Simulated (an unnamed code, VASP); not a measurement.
Two plane-wave programs on Fe

```
Fe
1.0
     0.00000    1.73134    1.73134
     1.73134    0.00000    1.73134
     1.73134    1.73134    0.00000
Fe
1
Direct
  0.00000 0.00000 0.00000
```

Alike in both runs: task single point; functional LDA; k mesh 18 × 18 × 18; occupations fermi-dirac, width 0.1 eV; no spin polarisation.

```csv
,VASP,unnamed code
version,VASP 6.6.1,unnamed code
potentials or method,"VASP PAW LDA potentials, release 64 (Fe), cutoff 520 eV","plane waves (420 eV) with PAW, scalar-relativistic"
valence electrons in the cell,8,16
```

VASP gave:

| Quantity | Value |
| --- | --- |
| pressure (GPa) | -22.1 |

**Question.** What did the unnamed code give for the same quantities?

**Answer.** Pressure (GPa): -22.0.

LDA's correlation is that of Perdew and Zunger in VASP and of Perdew and Wang (1992) in the unnamed code. VASP's potentials hold 8 valence electrons a cell and the unnamed code's 16, so a difference there can come from the potentials and not from the codes.

Cost of the runs:

- unnamed code: 0.77 s of wall time on 2 threads of an Arm Neoverse V2.

Each run was timed once on a shared host, so it is rough. A time includes anything else that the run computed. The unnamed code was a development build. These times show the scale of the cost.
